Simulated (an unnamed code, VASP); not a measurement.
# Two plane-wave programs on GaAs

```
Ga As
1.0
     0.02096    2.85405    2.85405
     2.85405    0.02096    2.85405
     2.85405    2.85405    0.02096
Ga As
1 1
Direct
  0.00045 0.00045 0.00045
  0.24955 0.24955 0.24955
```

Change from the starting cell: shear_111 strain +1.1%.

Alike in both runs: task single point; functional PBE; k mesh 8 × 8 × 8; occupations fermi-dirac, width 0.02 eV; no spin polarisation.

```csv
,VASP,unnamed code
version,VASP 6.6.1,unnamed code
potentials or method,"VASP PAW PBE potentials, release 64 (Ga_d, As_d)","plane waves, PAW"
plane-wave cutoff (eV),510,420
valence electrons in the cell,28,28
```

|  | VASP | unnamed code | unnamed code less VASP |
| --- | --- | --- | --- |
| pressure (GPa) | 1.9 | 2.0 | +0.05 |
| traceless stress, the component that is largest in VASP (GPa) | -0.41 | -0.41 | -0.001 |
| rms of the force components (eV/Å) | 0.005 | 0.005 | -0.0001 |

Atom by atom the forces differ by 0.000 eV/Å (rms over components).
